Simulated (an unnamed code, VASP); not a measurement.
**FeGe in VASP and in the unnamed code**

File INCAR:

```
SYSTEM = FeGe
  PREC = Accurate
  ENCUT = 520
  EDIFF = 1E-6
  ISMEAR = 0
  SIGMA = 0.03
  LREAL = .FALSE.
  LASPH = .TRUE.
  NELM = 80
  ALGO = Normal
  ISIF = 2
  LWAVE = .FALSE.
  LCHARG = .FALSE.
  GGA = PE
  IBRION = 2
  NSW = 45
  EDIFFG = -0.005
  KPAR = 4
```

Contents of KPOINTS:

```
Automatic mesh
0
G
  10 10 10
  0 0 0
```

POSCAR

```
FeGe
1.0
    4.4516870807      0.0000000000      0.0000000000
    0.0000000000      4.4516870807      0.0000000000
    0.0000000000      0.0000000000      4.4516870807
Fe Ge
4 4
Direct
    0.1352200000      0.1352200000      0.1352200000
    0.3647800000      0.8647800000      0.6352200000
    0.6352200000      0.3647800000      0.8647800000
    0.8647800000      0.6352200000      0.3647800000
    0.8418600000      0.8418600000      0.8418600000
    0.6581400000      0.1581400000      0.3418600000
    0.3418600000      0.6581400000      0.1581400000
    0.1581400000      0.3418600000      0.6581400000
```

Input for the unnamed code:

```yaml
crystal:
  lattice:
    - [4.4516870807, 0.0, 0.0]
    - [0.0, 4.4516870807, 0.0]
    - [0.0, 0.0, 4.4516870807]
  atoms:
    - { symbol: Fe, position: [0.13522, 0.13522, 0.13522] }
    - { symbol: Fe, position: [0.36478, 0.86478, 0.63522] }
    - { symbol: Fe, position: [0.63522, 0.36478, 0.86478] }
    - { symbol: Fe, position: [0.86478, 0.63522, 0.36478] }
    - { symbol: Ge, position: [0.84186, 0.84186, 0.84186] }
    - { symbol: Ge, position: [0.65814, 0.15814, 0.34186] }
    - { symbol: Ge, position: [0.34186, 0.65814, 0.15814] }
    - { symbol: Ge, position: [0.15814, 0.34186, 0.65814] }
scf:
  occupations: { method: gaussian, width: 0.03 }
output:
  forces: true
  stress: true
  eigenvalues: true
  write_density: true
  write_potential: true
  elf: true
  volumetric_format: npy
hamiltonian:
  xc: pbe
basis:
  ecutwfc: 500
kpoints:
  mp_grid: { grid: [10, 10, 10] }
relax:
  f_tol: 0.005
  max_steps: 25
```

Alike in both runs: task relaxation of the atoms; functional PBE; k mesh 10 × 10 × 10; occupations gaussian, width 0.03 eV; no spin polarisation.

```csv
,VASP,unnamed code
version,VASP 6.6.1,unnamed code
potentials or method,"VASP PAW PBE potentials, release 64 (Fe, Ge_d)","scalar-relativistic, plane waves, PAW"
plane-wave cutoff (eV),520,500
valence electrons in the cell,88,120
```

```csv
,VASP,unnamed code,unnamed code less VASP
"gap on the k mesh at the Fermi level, each at its own relaxed structure (eV)",0.10,0.11,+0.005
```

VASP's potentials hold 88 valence electrons a cell and the unnamed code's 120, so a difference there can come from the potentials and not from the codes. The unnamed code's warnings: stress scf threshold loose.

How long it took:

- unnamed code: 84 s of wall time on 4 threads of an Arm Neoverse V1, started by `dft run input.yaml --threads 4 --pin off --max-ram 10240MiB --backend cpu --events-out ev --progress --plain --runs-dir out`.

Each run was timed once on a shared host, so it is rough. The unnamed code's time covers its whole relaxation, of 4 steps. The unnamed code was a development build. These times show the scale of the cost.
